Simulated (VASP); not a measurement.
# Be (I4/mmm) in VASP: a series of runs, part 2 of 2

VASP 6.6.1.

## Step 3: Electric field gradients, PBE (z stretched by +1.5 % at fixed volume)

The input, INCAR:

```
PREC = Accurate
ENCUT = 520
EDIFF = 1E-8
ISMEAR = -1
SIGMA = 0.05
LREAL = False
LASPH = True
NELM = 60
ALGO = Normal
ISIF = 2
LWAVE = False
LCHARG = False
GGA = PE
LEFG = True
NBANDS = 7
```

The input, KPOINTS:

```
regular mesh
0
Gamma
  20 20 20
```

The input, POSCAR:

```
Be
1.0
   -1.2409627004      1.2409627004      1.2689888070
    1.2409627004     -1.2409627004      1.2689888070
    1.2409627004      1.2409627004     -1.2689888070
Be
1
Direct
    0.0000000000      0.0000000000      0.0000000000
```

Potentials or basis: VASP PAW PBE potentials, release 64 (Be).

The run is started by

```console
$ cat potpaw_PBE.64/Be/POTCAR > POTCAR
$ mpirun -np 1 vasp_std > vasp.out
```

OUTCAR:

```text
PREC = Accurate
   ENCUT = 520
   EDIFF = 1E-8
   ISMEAR = -1
   LREAL = False
   LASPH = True
   NELM = 60
   ISIF = 2
   GGA = PE

 ion  position               nearest neighbor table
   1  0.000  0.000  0.000-

  LATTYP: Found a body centered tetragonal cell.
 ALAT       =     2.4819254008
 C/A-ratio  =     1.0225841652

  Lattice vectors:

 A1 = (  -1.2409627004,   1.2409627004,   1.2689888070)
[... 445 lines left out ...]
 -----------------------------------------------------------------------------------
    total drift:                               -0.000000     -0.000000      0.000000

  FREE ENERGIE OF THE ION-ELECTRON SYSTEM (eV)
  ---------------------------------------------------
  free  energy   TOTEN  =        -3.6670624326 eV

  energy  without entropy=       -3.6659303757  energy(sigma->0) =       -3.66649640

 Electric field gradients (V/A^2)
---------------------------------------------------------------------
 ion       V_xx      V_yy      V_zz      V_xy      V_xz      V_yz
---------------------------------------------------------------------
   1      -0.179    -0.179     0.359    -0.000    -0.000    -0.000
---------------------------------------------------------------------

 Electric field gradients after diagonalization (V/A^2)
 (convention: |V_zz| > |V_xx| > |V_yy|)
----------------------------------------------------------------------
 ion       V_xx      V_yy      V_zz     asymmetry (V_yy - V_xx)/ V_zz
----------------------------------------------------------------------
   1      -0.179    -0.179     0.359       0.000
----------------------------------------------------------------------

           NMR quadrupolar parameters

 Cq : quadrupolar parameter    Cq=e*Q*V_zz/h
 eta: asymmetry parameters     (V_yy - V_xx)/ V_zz
 Q  : nuclear electric quadrupole moment in mb (millibarn)
----------------------------------------------------------------------
 ion       Cq(MHz)       eta       Q (mb)
----------------------------------------------------------------------
   1       0.001       0.000       1.000
----------------------------------------------------------------------
```

OSZICAR:

```text
N       E                     dE             d eps       ncg     rms          rms(c)
DAV:   1    -0.238965842156E+01   -0.23897E+01   -0.11101E+03  9828   0.234E+02
DAV:   2    -0.369540915770E+01   -0.13058E+01   -0.12674E+01 12278   0.265E+01
DAV:   3    -0.369748528696E+01   -0.20761E-02   -0.20760E-02 10206   0.932E-01
DAV:   4    -0.369748559951E+01   -0.31255E-06   -0.31277E-06 13307   0.120E-02
DAV:   5    -0.369748559973E+01   -0.22099E-09   -0.32996E-10 10458   0.541E-05    0.788E-01
DAV:   6    -0.367563853631E+01    0.21847E-01   -0.24695E-03  9884   0.483E-01    0.485E-01
DAV:   7    -0.366708403277E+01    0.85545E-02   -0.24248E-03  9786   0.503E-01    0.181E-02
DAV:   8    -0.366706234200E+01    0.21691E-04   -0.78500E-06 10108   0.240E-02    0.675E-03
DAV:   9    -0.366706255668E+01   -0.21468E-06   -0.10263E-06 10927   0.720E-03    0.268E-04
DAV:  10    -0.366706252557E+01    0.31117E-07   -0.12543E-09  9975   0.390E-04    0.187E-04
DAV:  11    -0.366706243395E+01    0.91620E-07   -0.25537E-09  8099   0.460E-04    0.406E-06
DAV:  12    -0.366706243262E+01    0.13230E-08   -0.31996E-11  4851   0.321E-05
   1 F= -.36670624E+01 E0= -.36664964E+01  d E =-.113206E-02
```

Run time: 19 s. Hardware: 1 thread of AMD EPYC 7R13 (Zen 3), shared host; peak memory 0.1 GiB.

What came out:

- Free energy: -3.6671 eV
- Pressure: 0.2 GPa
- Band gap on the k mesh: zero (band 1 reaches 11.51 eV, above the bottom of band 2 at 6.77 eV)

Electric field gradients, principal values (V/Å²):
| atom | least | middle | greatest (by size) |
| --- | --- | --- | --- |
| 1 Be | -0.179 | -0.179 | 0.359 |

Caveat: without QUAD_EFG the Cq values of the log hold for a quadrupole moment of 1 mb, not for the nuclei.

## Step 4: Electric field gradients, PBE

The input, INCAR:

```
ALGO = Normal ; EDIFF = 1E-8
ENCUT = 520 ; GGA = PE
ISIF = 2 ; ISMEAR = -5
LASPH = T ; LCHARG = F
LEFG = T ; LREAL = F
LWAVE = F ; NBANDS = 7
NELM = 60 ; PREC = Accurate
SIGMA = 0.1
```

The input, KPOINTS:

```
k-points
0
Gamma
  20 20 20
```

The input, POSCAR:

```
Be
1.0
   -1.2694215948      1.2694215948      1.2127282195
    1.2694215948     -1.2694215948      1.2127282195
    1.2694215948      1.2694215948     -1.2127282195
Be
1
Direct
    0.0000000000      0.0000000000      0.0000000000
```

Potentials or basis: VASP PAW PBE potentials, release 64 (Be).

The run is started by

```console
$ cat potpaw_PBE.64/Be/POTCAR > POTCAR
$ mpirun -np 1 vasp_std > vasp.out
```

OUTCAR:

```text
EDIFF = 1E-8
   ENCUT = 520
   GGA = PE
   ISIF = 2
   ISMEAR = -5
   LASPH = T
   LREAL = F
   NELM = 60
   PREC = Accurate

 ion  position               nearest neighbor table
   1  0.000  0.000  0.000-

  LATTYP: Found a body centered tetragonal cell.
 ALAT       =     2.5388431896
 C/A-ratio  =     0.9553392068

  Lattice vectors:

 A1 = (  -1.2694215948,   1.2694215948,   1.2127282195)
[... 448 lines left out ...]
 -----------------------------------------------------------------------------------
    total drift:                                0.000000     -0.000000      0.000000

  FREE ENERGIE OF THE ION-ELECTRON SYSTEM (eV)
  ---------------------------------------------------
  free  energy   TOTEN  =        -3.6650758940 eV

  energy  without entropy=       -3.6650758940  energy(sigma->0) =       -3.66507589

 Electric field gradients (V/A^2)
---------------------------------------------------------------------
 ion       V_xx      V_yy      V_zz      V_xy      V_xz      V_yz
---------------------------------------------------------------------
   1       0.330     0.330    -0.661    -0.000    -0.000    -0.000
---------------------------------------------------------------------

 Electric field gradients after diagonalization (V/A^2)
 (convention: |V_zz| > |V_xx| > |V_yy|)
----------------------------------------------------------------------
 ion       V_xx      V_yy      V_zz     asymmetry (V_yy - V_xx)/ V_zz
----------------------------------------------------------------------
   1       0.330     0.330    -0.661       0.000
----------------------------------------------------------------------

           NMR quadrupolar parameters

 Cq : quadrupolar parameter    Cq=e*Q*V_zz/h
 eta: asymmetry parameters     (V_yy - V_xx)/ V_zz
 Q  : nuclear electric quadrupole moment in mb (millibarn)
----------------------------------------------------------------------
 ion       Cq(MHz)       eta       Q (mb)
----------------------------------------------------------------------
   1      -0.002       0.000       1.000
----------------------------------------------------------------------
```

Wall time 26 s (1 thread of AMD EPYC 7R13 (Zen 3), shared host); peak memory 0.13 GiB.

Results:

```yaml
Free_energy: -3.6651 eV
Pressure: 0.3 GPa
Band_gap_on_the_k_mesh: zero (band 1 reaches 11.38 eV, above the bottom of band 2 at 6.83 eV)
```

Levels at points of the mesh, in eV from the Fermi level:
| k point | band 1 | band 2 | band 3 | band 4 | band 5 | band 6 |
| --- | --- | --- | --- | --- | --- | --- |
| (0.00, 0.00, 0.00) | -12.36 | 19.19 | 19.19 | 19.66 | 29.41 | 31.49 |
| (0.50, 0.00, 0.00) | -5.20 | 0.52 | 11.90 | 14.95 | 19.85 | 25.96 |
| (0.50, 0.50, 0.00) | -5.56 | -0.08 | 12.97 | 16.43 | 21.55 | 26.90 |
| (0.50, 0.50, 0.50) | 3.32 | 3.32 | 5.14 | 9.20 | 10.21 | 18.55 |

Electric field gradients, principal values (V/Å²):
| atom | least | middle | greatest (by size) |
| --- | --- | --- | --- |
| 1 Be | 0.330 | 0.330 | -0.661 |

Caveat: without QUAD_EFG the Cq values of the log hold for a quadrupole moment of 1 mb, not for the nuclei; tetrahedron occupations give inexact forces and stress in metals.
